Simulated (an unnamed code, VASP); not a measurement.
In in VASP and in the unnamed code

```xyz
4
Lattice="3.6314 0.0000 0.0000 -1.8157 3.1449 0.0000 0.0000 0.0000 11.7884" Properties=species:S:1:pos:R:3 pbc="T T T"
In    0.0000    0.0000   11.7884
In   -1.8157    3.1449    5.8942
In    0.0000    2.0966    2.9471
In    1.8157    1.0483    8.8413
```

Alike in both runs: task single point; functional BLYP; k mesh 12 × 12 × 3; occupations fermi-dirac, width 0.1 eV; no spin polarisation.

```csv
,VASP,unnamed code
version,VASP 6.6.1,unnamed code
potentials or method,"VASP PAW PBE potentials, release 64 (In_d)","plane waves (420 eV) with PAW, scalar-relativistic"
plane-wave cutoff (eV),520,420
valence electrons in the cell,52,52
```

|  | VASP | unnamed code | unnamed code less VASP |
| --- | --- | --- | --- |
| pressure (GPa) | -1.4 | -1.4 | +0.06 |
| traceless stress, the component that is largest in VASP (GPa) | -0.05 | -0.06 | -0.006 |

VASP's potentials were made for PBE, not for BLYP.
